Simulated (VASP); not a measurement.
A run of VASP 6.6.1:

Contents of INCAR:

```
SYSTEM = NbSnSe4
  PREC = Accurate
  ENCUT = 500
  EDIFF = 1E-7
  ISMEAR = 0
  SIGMA = 0.15
  LREAL = .False.
  LASPH = .True.
  NELM = 120
  ALGO = Normal
  ISIF = 3
  LWAVE = .False.
  LCHARG = .False.
  GGA = PE
  IBRION = 2
  NSW = 36
  EDIFFG = -0.08
  GGA_COMPAT = .False.
  NELMIN = 4
```

File KPOINTS:

```
Automatic mesh
0
Gamma
  4 4 1
  0 0 0
```

Contents of POSCAR:

```
NbSnSe4
1.0
    3.4881963000      0.0000000000      0.0000000000
   -1.7440981500      3.0208666100      0.0000000000
    0.0000000000      0.0000000000     13.7416853900
Nb Sn Se
1 1 4
Direct
    0.3333333300      0.6666666700      0.5000000000
    0.3333333300      0.6666666700      0.0000000000
    0.0000000000      0.0000000000      0.1208762700
    0.6666666700      0.3333333300      0.3736110900
    0.6666666700      0.3333333300      0.6263889100
    0.0000000000      0.0000000000      0.8791237300
```

Potentials or basis: VASP PAW PBE potentials, release 64 (Nb_sv, Sn_d, Se).

Run with:

```bash
$ cat potpaw_PBE.64/Nb_sv/POTCAR potpaw_PBE.64/Sn_d/POTCAR potpaw_PBE.64/Se/POTCAR > POTCAR
$ mpirun -np 1 vasp_std > vasp.out
```

Hardware: 1 thread of Intel(R) Xeon(R) Platinum 8488C (Sapphire Rapids) (shared host).

How long does it take, and how much memory?

Run time: 2.7 min on 1 thread of Intel(R) Xeon(R) Platinum 8488C (Sapphire Rapids), with other jobs on the host, peak memory 0.27 GiB. Counts: scf iterations 88, k points 4, ion steps 7.
